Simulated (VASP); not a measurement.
# SrRuN2 (P4/mmm) in VASP: notebook

Runs on SrRuN2. Level: PBE. Tasks: single point, relaxation of cell and atoms.

All numbers are computed with VASP 6.6.1; they aren't measurements. Logs are shortened: lines on timing, memory, paths and dates and some standing lists are left out, and cuts for length are marked.

### 1 The cell of the first run

The structure is tetragonal, space group P4/mmm (No. 123). Conventional cell: a = 3.870 Å, b = 3.870 Å, c = 3.968 Å, α = 90.00°, β = 90.00°, γ = 90.00°. Within 3.7 Å of Sr (site symmetry 4/mmm) lie 8 N at 2.77 Å and 8 Ru at 3.38 Å. Within 2.6 Å of Ru (site symmetry 4/mmm) lie 4 N at 1.94 Å. Within 2.6 Å of N (site symmetry mmm) lie 2 Ru at 1.94 Å.

### 2 Single point, PBE, collinear spin, ferromagnetic start

INCAR reads:

```
SYSTEM = SrRuN2
PREC     = Accurate       ! precision mode
ENCUT    = 520            ! plane-wave cutoff, eV
EDIFF    = 1E-7           ! SCF threshold, eV
ISMEAR   = 0              ! smearing method
SIGMA    = 0.1            ! smearing width, eV
LREAL    = .False.        ! projectors in reciprocal space
LASPH    = .True.         ! aspherical terms in the spheres
NELM     = 150            ! most SCF steps
ALGO     = Normal         ! electronic algorithm
ISIF     = 2              ! what is computed and relaxed
LWAVE    = .False.        ! write WAVECAR
LCHARG   = .True.         ! write CHGCAR
ISPIN    = 2              ! spin polarisation
MAGMOM   = 0 1 0 0        ! initial moments
LORBIT   = 11             ! projections on sites
LMAXMIX  = 4              ! l up to which the mixer works
GGA      = PE             ! functional
LELF     = .True.         ! ELF
LVHAR    = .True.       
NBANDS   = 29             ! bands
```

KPOINTS reads:

```
regular mesh
0
Gamma
  4 4 4
  0 0 0
```

POSCAR reads:

```
SrRuN2
1.0
    3.8702140300      0.0000000000      0.0000000000
    0.0000000000      3.8702140300      0.0000000000
    0.0000000000      0.0000000000      3.9676514905
Sr Ru N
1 1 2
Direct
    0.5000000000      0.5000000000      0.5000000000
    0.0000000000      0.0000000000      0.0000000000
    0.5000000000      0.0000000000      0.0000000000
    0.0000000000      0.5000000000      0.0000000000
```

Potentials or basis: VASP PAW PBE potentials, release 64 (Sr_sv, Ru_pv, N).

On the command line:

```
$ cat potpaw_PBE.64/Sr_sv/POTCAR potpaw_PBE.64/Ru_pv/POTCAR potpaw_PBE.64/N/POTCAR > POTCAR
$ mpirun -np 1 vasp_std > vasp.out
```

OUTCAR:

```text
SYSTEM = SrRuN2
   PREC = Accurate
   ENCUT = 520
   EDIFF = 1E-7
   ISMEAR = 0
   LREAL = .False.
   LASPH = .True.
   NELM = 150
   ISIF = 2
   ISPIN = 2
   LORBIT = 11
   GGA = PE

 ion  position               nearest neighbor table
   1  0.500  0.500  0.500-   3 2.77   4 2.77   3 2.77   4 2.77   3 2.77   3 2.77   4 2.77   4 2.77
                             2 3.38   2 3.38   2 3.38   2 3.38   2 3.38   2 3.38   2 3.38   2 3.38
   2  0.000  0.000  0.000-   3 1.94   4 1.94   4 1.94   3 1.94   1 3.38   1 3.38   1 3.38   1 3.38
                             1 3.38   1 3.38   1 3.38   1 3.38
   3  0.500  0.000  0.000-   2 1.94   2 1.94   1 2.77   1 2.77   1 2.77   1 2.77
   4  0.000  0.500  0.000-   2 1.94   2 1.94   1 2.77   1 2.77   1 2.77   1 2.77

  LATTYP: Found a simple tetragonal cell.
 ALAT       =     3.8702140300
 C/A-ratio  =     1.0251762460

  Lattice vectors:

 A1 = (   3.8702140300,   0.0000000000,   0.0000000000)
 A2 = (   0.0000000000,   3.8702140300,   0.0000000000)
 A3 = (   0.0000000000,   0.0000000000,   3.9676514905)

Analysis of symmetry for initial positions (statically):
=====================================================================
 Subroutine PRICEL returns:
 Original cell was already a primitive cell.

 Routine SETGRP: Setting up the symmetry group for a
 simple tetragonal supercell.

 Subroutine GETGRP returns: Found 16 space group operations
 (whereof 16 operations were pure point group operations)
 out of a pool of 16 trial point group operations.

The static configuration has the point symmetry D_4h.

Analysis of symmetry for dynamics (positions and initial velocities):
=====================================================================
 Subroutine PRICEL returns:
 Original cell was already a primitive cell.

 Routine SETGRP: Setting up the symmetry group for a
 simple tetragonal supercell.

 Subroutine GETGRP returns: Found 16 space group operations
 (whereof 16 operations were pure point group operations)
 out of a pool of 16 trial point group operations.

The dynamic configuration has the point symmetry D_4h.

Analysis of structural, dynamic, and magnetic symmetry:
=====================================================================
 Subroutine PRICEL returns:
 Original cell was already a primitive cell.

 Routine SETGRP: Setting up the symmetry group for a
 simple tetragonal supercell.

 Subroutine GETGRP returns: Found 16 space group operations
 (whereof 16 operations were pure point group operations)
 out of a pool of 16 trial point group operations.

The overall configuration has the point symmetry D_4h.

 Subroutine INISYM returns: Found 16 space group operations
 (whereof 16 operations are pure point group operations),
 and found     1 'primitive' translations

----------------------------------------------------------------------------------------

                                     Primitive cell

  volume of cell :      59.4297

  direct lattice vectors                    reciprocal lattice vectors
     3.870214030  0.000000000  0.000000000     0.258383643  0.000000000  0.000000000
     0.000000000  3.870214030  0.000000000     0.000000000  0.258383643  0.000000000
     0.000000000  0.000000000  3.967651491     0.000000000  0.000000000  0.252038266

  length of vectors
     3.870214030  3.870214030  3.967651491     0.258383643  0.258383643  0.252038266

  position of ions in fractional coordinates (direct lattice)
     0.500000000  0.500000000  0.500000000
     0.000000000  0.000000000  0.000000000
     0.500000000  0.000000000  0.000000000
     0.000000000  0.500000000  0.000000000

  ion indices of the primitive-cell ions
   primitive index   ion index
                 1           1
                 2           2
                 3           3
                 4           4

----------------------------------------------------------------------------------------

 KPOINTS: regular mesh

Automatic generation of k-mesh.
 Grid dimensions read from file:
 generate k-points for:    4    4    4

 Generating k-lattice:

  Cartesian coordinates                     Fractional coordinates (reciprocal lattice)
     0.064595911  0.000000000  0.000000000     0.250000000  0.000000000  0.000000000
     0.000000000  0.064595911  0.000000000     0.000000000  0.250000000  0.000000000
     0.000000000  0.000000000  0.063009566     0.000000000  0.000000000  0.250000000

  Length of vectors
     0.064595911  0.064595911  0.063009566

  Shift w.r.t. Gamma in fractional coordinates (k-lattice)
     0.000000000  0.000000000  0.000000000

 Subroutine IBZKPT returns following result:
 ===========================================

 Found     18 irreducible k-points:

 Following reciprocal coordinates:
            Coordinates               Weight
  0.000000  0.000000  0.000000      1.000000
  0.250000  0.000000  0.000000      4.000000
  0.500000  0.000000  0.000000      2.000000
  0.250000  0.250000  0.000000      4.000000
  0.500000  0.250000  0.000000      4.000000
  0.500000  0.500000  0.000000      1.000000
[... 10 lines left out ...]
  0.500000  0.250000  0.500000      4.000000
  0.500000  0.500000  0.500000      1.000000
   k-points           NKPTS =     18   k-points in BZ     NKDIM =     18   number of bands    NBANDS=     29
   number of dos      NEDOS =    301   number of ions     NIONS =      4
   total plane-waves  NPLWV =  27000
   dimension x,y,z NGX =    30 NGY =   30 NGZ =   30
   dimension x,y,z NGXF=    60 NGYF=   60 NGZF=   60
   ions per type =               1   1   2
   NGX,Y,Z   is equivalent  to a cutoff of  12.89, 12.89, 12.57 a.u.
   NGXF,Y,Z  is equivalent  to a cutoff of  25.77, 25.77, 25.14 a.u.
 SYSTEM =  SrRuN2
   PREC   = accura    normal or accurate (medium, high low for compatibility)
   ISTART =      0    job   : 0-new  1-cont  2-samecut
   ICHARG =      2    charge: 1-file 2-atom 10-const
   ISPIN  =      2    spin polarized calculation?
   LNONCOLLINEAR =      F non collinear calculations
   LSORBIT =      F    spin-orbit coupling
   LASPH  =      T    aspherical Exc in radial PAW
   ENCUT  =  520.0 eV  38.22 Ry    6.18 a.u.   7.20  7.20  7.38*2*pi/ulx,y,z
   NELM   =    150;   NELMIN=  2; NELMDL= -5     # of ELM steps
   EDIFF  = 0.1E-06   stopping-criterion for ELM
   LREAL  =      F    real-space projection
   EDIFFG = 0.1E-05   stopping-criterion for IOM
   NSW    =      0    number of steps for IOM
   IBRION =     -1    ionic relax: 0-MD 1-quasi-New 2-CG
   NFREE  =      0    steps in history (QN), initial steepest desc. (CG)
   ISIF   =      2    stress and relaxation
   ISYM   =      2    0-nonsym 1-usesym 2-fastsym
   POTIM  = 0.5000    time-step for ionic-motion
   TEBEG  =    0.0;   TEEND  =   0.0 temperature during run
   PSTRESS=    0.0 pullay stress
   NELECT =      34.0000    total number of electrons
   NUPDOWN=      -1.0000    fix difference up-down
   EMIN   =  10.00;   EMAX   =-10.00  energy-range for DOS
   EFERMI =   0.00;   METHOD = LEGACY
   ISMEAR =     0;   SIGMA  =   0.10  broadening in eV -4-tet -1-fermi 0-gaus
   EFERMI_NEDOS =   21; number of points for ismear=-14 and -15
   IALGO  =     38    algorithm
   IMIX   =      4    mixing-type and parameters
     AMIX     =   0.40;   BMIX     =  1.00
     AMIX_MAG =   1.60;   BMIX_MAG =  1.00
  volume/ion in A,a.u.               =      14.86       100.26
  Fermi-wavevector in a.u.,A,eV,Ry     =   1.359043  2.568220 25.129945  1.846999
  Thomas-Fermi vector in A             =   2.485825
   LORBIT       =     11    0 simple, 1 ext, 2 COOP (PROOUT), +10 PAW based schemes
   GGA     = PE    functional components
   LHFCALC =     F    Hartree Fock is set to
   AEXX    =    0.0000 exact exchange contribution
   IVDW    =     0    specifies the selected vdW correction
   LEPSILON=     F    determine dielectric tensor
   LRPA    =     F    only Hartree local field effects (RPA)
 spin polarized calculation
 Gauss-broadening in eV      SIGMA  =   0.10
  energy-cutoff  :      520.00
  volume of cell :       59.43
 maximum number of plane-waves:      1620
 NGX is ok and might be reduce to    30

 number of electron      33.9999998 magnetization       0.0022646

 Free energy of the ion-electron system (eV)
  ---------------------------------------------------
  ext. energy  EPLUGINS =         0.00000000
  ---------------------------------------------------
  free energy    TOTEN  =       -28.56009213 eV

  energy without entropy =      -28.54297551  energy(sigma->0) =      -28.55153382

 E-fermi :   5.6152     XC(G=0): -11.0002

 val. band max:        5.6044156659   @ k =   0.5000   0.2500   0.2500
 cond. band min:       5.6334976584   @ k =   0.5000   0.5000   0.0000
 fundamental gap:      0.0290819925
 Fermi energy:         5.6151603475

 spin component 1

 k-point     1 :       0.0000    0.0000    0.0000
  band No.  band energies     occupation
      1     -38.3681      1.00000
      2     -38.3681      1.00000
      3     -37.4233      1.00000
      4     -28.7711      1.00000
      5     -10.7773      1.00000
      6     -10.7710      1.00000
[... 21 lines left out ...]
     28      16.4310      0.00000
     29      16.4310      0.00000

 k-point     2 :       0.2500    0.0000    0.0000
  band No.  band energies     occupation
      1     -38.3766      1.00000
      2     -38.3675      1.00000
      3     -37.4225      1.00000
      4     -28.7595      1.00000
      5     -11.2101      1.00000
      6     -10.7601      1.00000
[... 504 lines left out ...]
 k-point    18 :       0.5000    0.5000    0.5000
  band No.  band energies     occupation
      1     -38.3828      1.00000
      2     -38.3828      1.00000
      3     -37.4257      1.00000
      4     -28.7128      1.00000
      5     -11.0443      1.00000
      6     -11.0443      1.00000
[... 21 lines left out ...]
     28      15.5918      0.00000
     29      15.5918      0.00000
 Fermi energy:         5.6151603475

 spin component 2

 k-point     1 :       0.0000    0.0000    0.0000
  band No.  band energies     occupation
      1     -38.3672      1.00000
      2     -38.3672      1.00000
      3     -37.4219      1.00000
      4     -28.7711      1.00000
      5     -10.7773      1.00000
      6     -10.7710      1.00000
[... 21 lines left out ...]
     28      16.4311      0.00000
     29      16.4311      0.00000

 k-point     2 :       0.2500    0.0000    0.0000
  band No.  band energies     occupation
      1     -38.3756      1.00000
      2     -38.3665      1.00000
      3     -37.4211      1.00000
      4     -28.7595      1.00000
      5     -11.2100      1.00000
      6     -10.7600      1.00000
[... 504 lines left out ...]
 k-point    18 :       0.5000    0.5000    0.5000
  band No.  band energies     occupation
      1     -38.3819      1.00000
      2     -38.3819      1.00000
      3     -37.4242      1.00000
      4     -28.7128      1.00000
      5     -11.0442      1.00000
      6     -11.0442      1.00000
[... 21 lines left out ...]
     28      15.5921      0.00000
     29      15.5921      0.00000

------------------------ aborting loop because EDIFF is reached ----------------------------------------

  FORCE on cell =-STRESS in cart. coord.  units (eV):
  Direction    XX          YY          ZZ          XY          YZ          ZX
  --------------------------------------------------------------------------------------
  -------------------------------------------------------------------------------------
  Total       -0.0175225     -0.0175225      0.1644277      0.0000000      0.0000000      0.0000000
  in kB       -0.4723930     -0.4723930      4.4328405      0.0000000      0.0000000      0.0000000
  external PRESSURE =       1.1626848 kB  Pullay stress =       0.0000000 kB

 VOLUME and BASIS-vectors are now :
 -----------------------------------------------------------------------------
  energy-cutoff  :      520.00
  volume of cell :       59.43
      direct lattice vectors                 reciprocal lattice vectors
     3.870214030  0.000000000  0.000000000     0.258383643  0.000000000  0.000000000
     0.000000000  3.870214030  0.000000000     0.000000000  0.258383643  0.000000000
     0.000000000  0.000000000  3.967651491     0.000000000  0.000000000  0.252038266

 POSITION                                       TOTAL-FORCE (eV/Angst)
 -----------------------------------------------------------------------------------
      1.93511      1.93511      1.98383         0.000000      0.000000      0.000000
      0.00000      0.00000      0.00000         0.000000      0.000000      0.000000
      1.93511      0.00000      0.00000         0.000000      0.000000      0.000000
      0.00000      1.93511      0.00000         0.000000      0.000000      0.000000
 -----------------------------------------------------------------------------------
    total drift:                                0.000000     -0.000000      0.000000

  FREE ENERGIE OF THE ION-ELECTRON SYSTEM (eV)
  ---------------------------------------------------
  free  energy   TOTEN  =       -28.5600921262 eV

  energy  without entropy=      -28.5429755132  energy(sigma->0) =      -28.55153382

 total charge

# of ion       s       p       d       tot
------------------------------------------
    1        2.004   5.797   0.244   8.045
    2        0.456   6.414   5.846  12.716
    3        1.275   2.379   0.000   3.654
    4        1.275   2.379   0.000   3.654
--------------------------------------------------
tot          5.009  16.969   6.090  28.068

 magnetization (x)

# of ion       s       p       d       tot
------------------------------------------
    1       -0.000  -0.000   0.000   0.000
    2        0.000   0.000   0.001   0.001
    3        0.000   0.000   0.000   0.000
    4        0.000   0.000   0.000   0.000
--------------------------------------------------
tot          0.000   0.000   0.001   0.002
```

Run time: 37 s. Hardware: 1 thread of Intel Xeon 6975P-C (Granite Rapids), shared host; peak memory 0.21 GiB.

Results:

- Free energy: -28.5601 eV
- Pressure: 0.1 GPa
- Band gap on the k mesh: zero (filled and empty bands overlap)
- Net moment: 0.00 μB per cell
- Valence electrons inside the program's atomic spheres: Sr 8.04; Ru 12.72; N 3.65

Caveat: the k points lie up to 0.41 Å⁻¹ apart, too coarse for converged energies and pressures of a metal.

### 3 Single point, PBE, collinear spin, ferromagnetic start

This run uses another cell than the first one, of 15.15 Å³/atom.

INCAR reads:

```
SYSTEM = SrRuN2
PREC = Accurate
ENCUT = 520
EDIFF = 1E-7
ISMEAR = 0
SIGMA = 0.1
LREAL = .False.
LASPH = .True.
NELM = 150
ALGO = Normal
ISIF = 2
LWAVE = .False.
LCHARG = .True.
ISPIN = 2
MAGMOM = 0 1 0 0
LORBIT = 11
LMAXMIX = 4
GGA = PE
LELF = .True.
LVHAR = .True.
NBANDS = 29
```

KPOINTS reads:

```
Automatic mesh
0
Gamma
  4 4 4
  0 0 0
```

POSCAR reads:

```
SrRuN2
1.0
    3.9600000000      0.0000000000      0.0000000000
    0.0000000000      3.9600000000      0.0000000000
    0.0000000000      0.0000000000      3.8647639000
Sr Ru N
1 1 2
Direct
    0.5000000000      0.5000000000      0.5000000000
    0.0000000000      0.0000000000      0.0000000000
    0.5000000000      0.0000000000      0.0000000000
    0.0000000000      0.5000000000      0.0000000000
```

Potentials or basis: VASP PAW PBE potentials, release 64 (Sr_sv, Ru_pv, N).

On the command line:

```
$ cat potpaw_PBE.64/Sr_sv/POTCAR potpaw_PBE.64/Ru_pv/POTCAR potpaw_PBE.64/N/POTCAR > POTCAR
$ mpirun -np 1 vasp_std > vasp.out
```

Wall time 37 s (1 thread of Intel Xeon 6975P-C (Granite Rapids), shared host); peak memory 0.21 GiB.

It converged, with:

| Item | Value |
| --- | --- |
| Free energy | -28.4667 eV |
| Pressure | -6.4 GPa |
| Net moment | 0.21 μB per cell |
| Site moments | Sr +0.00; Ru +0.13; N +0.03 μB |
| Valence electrons inside the program's atomic spheres | Sr 8.04; Ru 12.58; N 3.62 |

Stress tensor (GPa, compression positive):
```
-9.76  0.00  0.00
 0.00 -9.76  0.00
 0.00  0.00  0.35
```

Levels at points of the mesh, in eV from the Fermi level:
Spin up:
```
           k point  band 15  band 16  band 17  band 18  band 19  band 20
(0.00, 0.00, 0.00)    -1.93    -1.93    -1.48    -0.75    -0.75     0.94
(0.50, 0.00, 0.00)    -2.49    -2.18    -1.83     1.30     1.57     3.15
(0.50, 0.50, 0.00)    -2.46    -0.08     0.98     1.35     1.35     6.28
(0.00, 0.00, 0.50)    -2.10    -2.10    -0.91    -0.91    -0.69     1.10
(0.50, 0.00, 0.50)    -2.25    -1.92    -0.66     1.01     1.08     3.81
(0.50, 0.50, 0.50)     0.00     0.10     0.79     1.44     1.44     1.59
```
Spin down:
```tsv
k point	band 13	band 14	band 15	band 16	band 17	band 18	band 19	band 20	band 21	band 22
(0.00, 0.00, 0.00)	-2.52	-2.31	-1.80	-1.80	-1.38	-0.72	-0.72	1.01	3.05	4.53
(0.50, 0.00, 0.00)	-2.76	-2.64	-2.47	-2.12	-1.70	1.35	1.70	3.20	3.27	5.33
(0.50, 0.50, 0.00)	-4.43	-4.43	-2.40	-0.05	1.04	1.48	1.48	6.30	7.08	7.08
(0.00, 0.00, 0.50)	-2.63	-2.43	-1.97	-1.97	-0.89	-0.89	-0.60	1.17	3.63	6.65
(0.50, 0.00, 0.50)	-2.51	-2.23	-2.20	-1.89	-0.57	1.06	1.21	3.87	4.03	5.90
(0.50, 0.50, 0.50)	-4.29	-4.29	0.09	0.14	0.80	1.57	1.57	1.65	6.17	6.17
```

Caveat: the k points lie up to 0.41 Å⁻¹ apart; a moment this small can come from the mesh or the smearing.

### 4 Single point, PBE

This run uses another cell than the first one, of 14.66 Å³/atom.

INCAR reads:

```
SYSTEM = SrRuN2
  PREC = Accurate
  ENCUT = 520
  EDIFF = 1E-6
  ISMEAR = 0
  SIGMA = 0.1
  LREAL = .False.
  LASPH = .True.
  NELM = 100
  ALGO = Normal
  ISIF = 2
  LWAVE = .False.
  LCHARG = .True.
  GGA = PE
  LELF = .True.
  LVHAR = .True.
  NBANDS = 25
```

KPOINTS reads:

```
Automatic mesh
0
Gamma
  12 12 12
  0 0 0
```

POSCAR reads:

```
SrRuN2
1.0
    3.8729980540      0.0000000000      0.0000000000
    0.0000000000      3.8729980540      0.0000000000
    0.0000000000      0.0000000000      3.9103886598
Sr Ru N
1 1 2
Direct
    0.5000000000      0.5000000000      0.5000000000
    0.0000000000      0.0000000000      0.0000000000
    0.5000000000      0.0000000000      0.0000000000
    0.0000000000      0.5000000000      0.0000000000
```

On the command line:

```
$ cat potpaw_PBE.64/Sr_sv/POTCAR potpaw_PBE.64/Ru_pv/POTCAR potpaw_PBE.64/N/POTCAR > POTCAR
$ mpirun -np 1 vasp_std > vasp.out
```

Wall time 2.3 min (1 thread of Intel Xeon 6975P-C (Granite Rapids), shared host); peak memory 0.39 GiB.

It converged, with:

```
Free energy            : -28.7678 eV
Pressure               : 0.2 GPa
Band gap on the k mesh : zero (bands 17 and 18 overlap by 2.90 eV)
```

Stress tensor (GPa, compression positive):
```
0.14 0.00 0.00
0.00 0.14 0.00
0.00 0.00 0.37
```

Levels at points of the mesh, in eV from the Fermi level:
```csv
k point,band 15,band 16,band 17,band 18,band 19,band 20
"(0.00, 0.00, 0.00)",-1.93,-1.93,-1.45,-0.57,-0.57,1.42
"(0.50, 0.00, 0.00)",-2.31,-2.16,-1.81,1.70,1.93,3.18
"(0.50, 0.50, 0.00)",-2.50,0.20,1.37,1.69,1.69,6.37
"(0.00, 0.00, 0.50)",-2.04,-2.04,-0.72,-0.72,-0.72,1.66
"(0.50, 0.00, 0.50)",-2.09,-1.87,-0.70,1.42,1.43,4.05
"(0.50, 0.50, 0.50)",0.00,0.36,0.68,1.83,1.83,2.01
```

[end of part 1 of 2]

The gap in the log of VASP goes by the Fermi energy; the results here count the filled bands.